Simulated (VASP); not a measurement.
# Ga2Cl3 (Pn-3m) in VASP: notebook

Ga2Cl3 is run at these levels: PBE; tasks: single point.

Everything below comes from runs of VASP 6.6.1. Logs are shortened: lines on timing, memory, paths and dates and some standing lists are left out, and cuts for length are marked.

### Step 1. The cell of the first run

The structure is cubic, space group Pn-3m (No. 224). Conventional cell: a = 6.374 Å, b = 6.374 Å, c = 6.374 Å, α = 90.00°, β = 90.00°, γ = 90.00°. Within 3.6 Å of Ga (site symmetry -3m) lie 6 Cl at 2.76 Å. Cl (site symmetry -42m) has 4 Ga at 2.76 Å and 4 Cl at 3.19 Å within 3.6 Å.

### Step 2. Single point, PBE

INCAR reads:

```
SYSTEM = Ga2Cl3
ALGO = Normal
EDIFF = 1E-6
ENCUT = 500
GGA = PE
GGA_COMPAT = .False.
ISIF = 2
ISMEAR = 0
LASPH = .True.
LCHARG = .False.
LREAL = .False.
LWAVE = .False.
NBANDS = 58
NELM = 120
PREC = Accurate
SIGMA = 0.1
```

KPOINTS reads:

```
k-points
0
Gamma
  4 4 4
  0 0 0
```

POSCAR reads:

```
Ga2Cl3
1.0
    6.3736662026      0.0000000000      0.0000000000
    0.0000000000      6.3736662026      0.0000000000
    0.0000000000      0.0000000000      6.3736662026
Ga Cl
4 6
Direct
    0.2500000000      0.2500000000      0.2500000000
    0.2500000000      0.7500000000      0.7500000000
    0.7500000000      0.7500000000      0.2500000000
    0.7500000000      0.2500000000      0.7500000000
    0.0000000000      0.5000000000      0.5000000000
    0.0000000000      0.5000000000      0.0000000000
    0.5000000000      0.0000000000      0.5000000000
    0.0000000000      0.0000000000      0.5000000000
    0.5000000000      0.0000000000      0.0000000000
    0.5000000000      0.5000000000      0.0000000000
```

Potentials or basis: VASP PAW PBE potentials, release 64 (Ga_d, Cl).

Run with:

```bash
cat potpaw_PBE.64/Ga_d/POTCAR potpaw_PBE.64/Cl/POTCAR > POTCAR
mpirun -np 1 vasp_std > vasp.out
```

OUTCAR:

```text
SYSTEM = Ga2Cl3
   EDIFF = 1E-6
   ENCUT = 500
   GGA = PE
   ISIF = 2
   ISMEAR = 0
   LASPH = .True.
   LREAL = .False.
   NELM = 120
   PREC = Accurate

 ion  position               nearest neighbor table
   1  0.250  0.250  0.250-   5 2.76   6 2.76   7 2.76   8 2.76   9 2.76  10 2.76
   2  0.250  0.750  0.750-   5 2.76   6 2.76   7 2.76   8 2.76   9 2.76  10 2.76
   3  0.750  0.750  0.250-   5 2.76   6 2.76   7 2.76   8 2.76   9 2.76  10 2.76
   4  0.750  0.250  0.750-   5 2.76   6 2.76   7 2.76   8 2.76   9 2.76  10 2.76
   5  0.000  0.500  0.500-   1 2.76   2 2.76   3 2.76   4 2.76
   6  0.000  0.500  0.000-   1 2.76   2 2.76   3 2.76   4 2.76
   7  0.500  0.000  0.500-   1 2.76   2 2.76   3 2.76   4 2.76
   8  0.000  0.000  0.500-   1 2.76   2 2.76   3 2.76   4 2.76
   9  0.500  0.000  0.000-   1 2.76   2 2.76   3 2.76   4 2.76
  10  0.500  0.500  0.000-   1 2.76   2 2.76   3 2.76   4 2.76

  LATTYP: Found a simple cubic cell.
 ALAT       =     6.3736662026

  Lattice vectors:

 A1 = (   6.3736662026,   0.0000000000,   0.0000000000)
 A2 = (   0.0000000000,   6.3736662026,   0.0000000000)
 A3 = (   0.0000000000,   0.0000000000,   6.3736662026)

Analysis of symmetry for initial positions (statically):
=====================================================================
 Subroutine PRICEL returns:
 Original cell was already a primitive cell.

 Routine SETGRP: Setting up the symmetry group for a
 simple cubic supercell.

 Subroutine GETGRP returns: Found 48 space group operations
 (whereof 24 operations were pure point group operations)
 out of a pool of 48 trial point group operations.

The static configuration has the point symmetry T_d .
 The point group associated with its full space group is O_h .

Analysis of symmetry for dynamics (positions and initial velocities):
=====================================================================
 Subroutine PRICEL returns:
 Original cell was already a primitive cell.

 Routine SETGRP: Setting up the symmetry group for a
 simple cubic supercell.

 Subroutine GETGRP returns: Found 48 space group operations
 (whereof 24 operations were pure point group operations)
 out of a pool of 48 trial point group operations.

The dynamic configuration has the point symmetry T_d .
 The point group associated with its full space group is O_h .

 Subroutine INISYM returns: Found 48 space group operations
 (whereof 24 operations are pure point group operations),
[... 104 lines left out ...]
   ISYM   =      2    0-nonsym 1-usesym 2-fastsym
   POTIM  = 0.5000    time-step for ionic-motion
   TEBEG  =    0.0;   TEEND  =   0.0 temperature during run
   PSTRESS=    0.0 pullay stress
   NELECT =      94.0000    total number of electrons
   NUPDOWN=      -1.0000    fix difference up-down
   EMIN   =  10.00;   EMAX   =-10.00  energy-range for DOS
   EFERMI =   0.00;   METHOD = LEGACY
   ISMEAR =     0;   SIGMA  =   0.10  broadening in eV -4-tet -1-fermi 0-gaus
   EFERMI_NEDOS =   21; number of points for ismear=-14 and -15
   IALGO  =     38    algorithm
   IMIX   =      4    mixing-type and parameters
     AMIX     =   0.40;   BMIX     =  1.00
     AMIX_MAG =   1.60;   BMIX_MAG =  1.00
  volume/ion in A,a.u.               =      25.89       174.73
  Fermi-wavevector in a.u.,A,eV,Ry     =   1.167871  2.206956 18.557288  1.363922
  Thomas-Fermi vector in A             =   2.304365
   LORBIT       =      0    0 simple, 1 ext, 2 COOP (PROOUT), +10 PAW based schemes
   GGA     = PE    functional components
   LHFCALC =     F    Hartree Fock is set to
   AEXX    =    0.0000 exact exchange contribution
   IVDW    =     0    specifies the selected vdW correction
   LEPSILON=     F    determine dielectric tensor
   LRPA    =     F    only Hartree local field effects (RPA)
 non-spin polarized calculation
 Gauss-broadening in eV      SIGMA  =   0.10
  energy-cutoff  :      500.00
  volume of cell :      258.92
 maximum number of plane-waves:      6704
 NGX is ok and might be reduce to    48
   NGX = 23   NGY = 23   NGZ = 23

 number of electron      93.9999947 magnetization

 Free energy of the ion-electron system (eV)
  ---------------------------------------------------
  ext. energy  EPLUGINS =         0.00000000
  ---------------------------------------------------
  free energy    TOTEN  =       -27.27232795 eV

  energy without entropy =      -27.23478656  energy(sigma->0) =      -27.25355726

 E-fermi :   2.0021     XC(G=0):  -8.4611

 val. band max:        1.9660679756   @ k =   0.2500   0.2500   0.0000
 cond. band min:       2.0244166564   @ k =   0.5000   0.0000   0.0000
 fundamental gap:      0.0583486808
 Fermi energy:         2.0020934254

 k-point     1 :       0.0000    0.0000    0.0000
  band No.  band energies     occupation
      1     -13.5935      2.00000
      2     -13.0868      2.00000
      3     -13.0868      2.00000
      4     -12.8419      2.00000
      5     -12.8419      2.00000
      6     -12.2689      2.00000
[... 599 lines left out ...]
     57       7.5282      0.00000
     58       8.2941      0.00000

------------------------ aborting loop because EDIFF is reached ----------------------------------------

  FORCE on cell =-STRESS in cart. coord.  units (eV):
  Direction    XX          YY          ZZ          XY          YZ          ZX
  --------------------------------------------------------------------------------------
  -------------------------------------------------------------------------------------
  Total        6.4061310      6.4061310      6.4061310      0.0000000     -0.0000000      0.0000000
  in kB       39.6404387     39.6404387     39.6404387      0.0000000     -0.0000000      0.0000000
  external PRESSURE =      39.6404387 kB  Pullay stress =       0.0000000 kB

 VOLUME and BASIS-vectors are now :
 -----------------------------------------------------------------------------
  energy-cutoff  :      500.00
  volume of cell :      258.92
      direct lattice vectors                 reciprocal lattice vectors
     6.373666203  0.000000000  0.000000000     0.156895571  0.000000000  0.000000000
     0.000000000  6.373666203  0.000000000     0.000000000  0.156895571  0.000000000
     0.000000000  0.000000000  6.373666203     0.000000000  0.000000000  0.156895571

 POSITION                                       TOTAL-FORCE (eV/Angst)
 -----------------------------------------------------------------------------------
      1.59342      1.59342      1.59342        -0.000000     -0.000000     -0.000000
      1.59342      4.78025      4.78025         0.000000      0.000000      0.000000
      4.78025      4.78025      1.59342         0.000000      0.000000      0.000000
      4.78025      1.59342      4.78025        -0.000000     -0.000000      0.000000
      0.00000      3.18683      3.18683        -0.000000      0.000000      0.000000
      0.00000      3.18683      0.00000        -0.000000     -0.000000     -0.000000
      3.18683      0.00000      3.18683        -0.000000      0.000000      0.000000
      0.00000      0.00000      3.18683        -0.000000      0.000000     -0.000000
      3.18683      0.00000      0.00000         0.000000     -0.000000     -0.000000
      3.18683      3.18683      0.00000        -0.000000     -0.000000     -0.000000
 -----------------------------------------------------------------------------------
    total drift:                                0.000000      0.000000      0.000000

  FREE ENERGIE OF THE ION-ELECTRON SYSTEM (eV)
  ---------------------------------------------------
  free  energy   TOTEN  =       -27.2723279494 eV

  energy  without entropy=      -27.2347865639  energy(sigma->0) =      -27.25355726
```

OSZICAR:

```text
N       E                     dE             d eps       ncg     rms          rms(c)
DAV:   1     0.108113418126E+04    0.10811E+04   -0.39841E+04  1276   0.206E+03
DAV:   2     0.189170835561E+03   -0.89196E+03   -0.85370E+03  1320   0.610E+02
DAV:   3    -0.733679670856E+01   -0.19651E+03   -0.18474E+03  1424   0.194E+02
DAV:   4    -0.278278921636E+02   -0.20491E+02   -0.20196E+02  1472   0.636E+01
DAV:   5    -0.286430413712E+02   -0.81515E+00   -0.81217E+00  1528   0.129E+01    0.126E+01
DAV:   6    -0.273698299510E+02    0.12732E+01   -0.23152E+00  1744   0.917E+00    0.680E+00
DAV:   7    -0.272585912467E+02    0.11124E+00   -0.91344E-01  1496   0.473E+00    0.254E+00
DAV:   8    -0.272726350977E+02   -0.14044E-01   -0.22148E-01  1498   0.444E+00    0.632E-01
DAV:   9    -0.272692522310E+02    0.33829E-02   -0.27890E-02  1584   0.181E+00    0.115E-01
DAV:  10    -0.272715515738E+02   -0.22993E-02   -0.79220E-03  1472   0.376E-01    0.101E-01
DAV:  11    -0.272723001799E+02   -0.74861E-03   -0.99861E-04  1286   0.261E-01    0.259E-02
DAV:  12    -0.272723077417E+02   -0.75617E-05   -0.18860E-04  1612   0.129E-01    0.123E-02
DAV:  13    -0.272723274724E+02   -0.19731E-04   -0.63001E-05  1450   0.449E-02    0.669E-03
DAV:  14    -0.272723279494E+02   -0.47697E-06   -0.72896E-06  1362   0.278E-02
   1 F= -.27272328E+02 E0= -.27253557E+02  d E =-.375414E-01
```

stdout:

```text
POSCAR found type information on POSCAR GaCl
 POSCAR found :  2 types and      10 ions
 scaLAPACK will be used
 LDA part: xc-table for (Slater+PW92), standard interpolation
 POSCAR, INCAR and KPOINTS ok, starting setup
 FFT: planning ... GRIDC
 FFT: planning ... GRID_SOFT
 FFT: planning ... GRID
 WAVECAR not read
 entering main loop
```

It took 4.8 min on 1 thread of Intel Xeon 8259CL, shared host; peak memory 0.37 GiB.

Results:

```
Free energy            : -27.2723 eV
Pressure               : 4.0 GPa
Band gap on the k mesh : zero (bands 47 and 48 overlap by 0.55 eV)
```

Caveat: the cell stands under pressure.

### Step 3. Single point, PBE

This run uses another cell than the first one, of 29.32 Å³/atom.

INCAR reads:

```
SYSTEM = Ga2Cl3
PREC     = Accurate       ! precision mode
ENCUT    = 500            ! plane-wave cutoff, eV
EDIFF    = 1E-6           ! SCF threshold, eV
ISMEAR   = 0              ! smearing method
SIGMA    = 0.1            ! smearing width, eV
LREAL    = .FALSE.        ! projectors in reciprocal space
LASPH    = .TRUE.         ! aspherical terms in the spheres
NELM     = 120            ! most SCF steps
ALGO     = Normal         ! electronic algorithm
ISIF     = 2              ! what is computed and relaxed
LWAVE    = .FALSE.        ! write WAVECAR
LCHARG   = .FALSE.        ! write CHGCAR
GGA      = PE             ! functional
NBANDS   = 58             ! bands
GGA_COMPAT= .FALSE.
```

KPOINTS reads:

```
Automatic mesh
0
G
  6 6 6
  0 0 0
```

POSCAR, as its differences from that of step 2:

```diff
@@ -2,5 +2,5 @@
 1.0
-    6.3736662026      0.0000000000      0.0000000000
-    0.0000000000      6.3736662026      0.0000000000
-    0.0000000000      0.0000000000      6.3736662026
+    6.6435919331      0.0000000000      0.0000000000
+    0.0000000000      6.6435919331      0.0000000000
+    0.0000000000      0.0000000000      6.6435919331
 Ga Cl
```

Potentials or basis: VASP PAW PBE potentials, release 64 (Ga_d, Cl).

Run with:

```bash
cat potpaw_PBE.64/Ga_d/POTCAR potpaw_PBE.64/Cl/POTCAR > POTCAR
mpirun -np 1 vasp_std > vasp.out
```

Run time: 9.5 min. Hardware: 1 thread of Intel Xeon 8259CL, shared host; peak memory 0.46 GiB.

The run converged. Its results:

- Free energy: -27.6542 eV
- Pressure: -0.1 GPa
- Band gap on the k mesh: zero (bands 47 and 48 overlap by 0.41 eV)

Levels at points of the mesh, in eV from the Fermi level:
| k point | band 43 | band 44 | band 45 | band 46 | band 47 | band 48 | band 49 | band 50 | band 51 | band 52 |
| --- | --- | --- | --- | --- | --- | --- | --- | --- | --- | --- |
| (0.00, 0.00, 0.00) | -0.96 | -0.96 | -0.96 | -0.29 | -0.29 | -0.29 | 1.82 | 3.96 | 3.96 | 3.96 |
| (0.50, 0.00, 0.00) | -1.02 | -1.02 | -0.77 | -0.77 | 0.01 | 0.01 | 2.82 | 2.82 | 4.22 | 4.22 |
| (0.50, 0.50, 0.00) | -1.04 | -1.04 | -0.38 | -0.38 | 0.12 | 0.12 | 3.49 | 3.49 | 3.68 | 3.68 |
| (0.50, 0.50, 0.50) | -2.24 | -2.24 | -0.14 | -0.14 | -0.14 | 0.56 | 3.38 | 3.38 | 3.38 | 3.90 |

The gap in the log of VASP goes by the Fermi energy; the results here count the filled bands.